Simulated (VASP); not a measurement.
Crystal: AlPt.

```
CELL_PARAMETERS angstrom
3.09155 0.00000 0.00000
0.00000 3.09155 0.00000
0.00000 0.00000 3.09155
ATOMIC_POSITIONS crystal
Al 0.00000 0.00000 0.00000
Pt 0.50000 0.50000 0.50000
```

- Program: VASP 6.6.1
- Task: relaxation of cell and atoms
- Functional: r2SCAN
- Potentials or basis: VASP PAW PBE potentials, release 64 (Al, Pt)
- Cutoff: 550 eV
- k mesh: 7 × 7 × 7
- Occupations: gaussian, width 0.1 eV
- Spin: no spin polarisation

At the start: pressure -5.1 GPa; volume 14.77 Å³/atom.

Problem. How do energy, volume and symmetry change on relaxing?

Solution. Over 3 steps the energy falls by 6.4 meV/atom and the volume is 14.39 Å³/atom (-2.6 %); space group Pm-3m (No. 221, to 0.1 Å) before and after.

The path:
```csv
step,energy change (eV),largest force (eV/Å),pressure (GPa),volume (Å³)
1,0.0000,0.0000,-5.14,29.55
2,0.0226,0.0000,9.87,27.57
3,-0.0128,0.0000,-0.01,28.78
```

Final structure:
```
Al Pt
1.0
     3.06452    0.00000    0.00000
     0.00000    3.06452    0.00000
     0.00000    0.00000    3.06452
Al Pt
1 1
Direct
  0.00000 0.00000 0.00000
  0.50000 0.50000 0.50000
```

Caveat: the PAW data sets were made with another functional, which shifts forces and pressure a little.

Run time: the r2SCAN cell relaxation behind this (2 atoms in its input) needed 50 s of wall time on one MPI rank of Intel Xeon 8481C. Launch command: `mpirun -np 1 vasp_std > vasp.out`. The host was shared with other jobs.
